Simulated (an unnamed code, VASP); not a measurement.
**Ga3Sb2As: VASP beside the unnamed code**

```
Ga Sb As
1.0
    -2.01918    2.01918    8.56668
     2.01918   -2.01918    8.56668
     2.01918    2.01918   -8.56668
Ga Sb As
3 2 1
Direct
  0.00000 0.00000 0.00000
  0.66667 0.66667 0.00000
  0.33333 0.33333 0.00000
  0.58333 0.08333 0.50000
  0.91667 0.41667 0.50000
  0.25000 0.75000 0.50000
```

Alike in both runs: task relaxation of cell and atoms; functional PBE; k mesh 6 × 6 × 6; occupations gaussian, width 0.1 eV; no spin polarisation.

```csv
,VASP,unnamed code
version,VASP 6.6.1,unnamed code
potentials or method,"VASP PAW PBE potentials, release 64 (Ga_d, Sb, As), cutoff 600 eV","scalar-relativistic, plane waves, PAW"
valence electrons in the cell,54,84
```

|  | VASP | unnamed code | unnamed code less VASP |
| --- | --- | --- | --- |
| gap on the k mesh at the Fermi level, each at its own relaxed structure (eV) | none | none | - |
| relaxed volume (Å³/atom) | 27.95 | 27.80 | -0.158 |
| relaxed length of the cell vector where the two differ most in proportion (Å) | 9.567 | 9.555 | -0.0122 |

A gap of «none» marks a metal or a gap that the smearing closes. VASP's potentials hold 54 valence electrons a cell and the unnamed code's 84, so a difference there can come from the potentials and not from the codes.

The k mesh is coarse, so the values compare programs but aren't converged. Spin-orbit coupling is off throughout. Noted on VASP's run: the volume moved by over 15 %.

Run times:

|  | VASP | unnamed code |
| --- | --- | --- |
| wall time | not given | 288 s |
| run on | 1 core | 1 thread |
| processor | Intel Xeon 6975P-C (Granite Rapids) | Intel Xeon at 2.5 GHz (Skylake/Cascade Lake) |
| launch command | `mpirun -np 1 vasp_std > vasp.out` | `dft run input.yaml --threads 1 --pin off --max-ram 2560MiB --backend cpu --events-out ev --progress --plain --runs-dir out` |

Each run was timed once on a shared host, so it is rough. The unnamed code's time covers its whole relaxation, of 5 steps. The unnamed code was a development build.
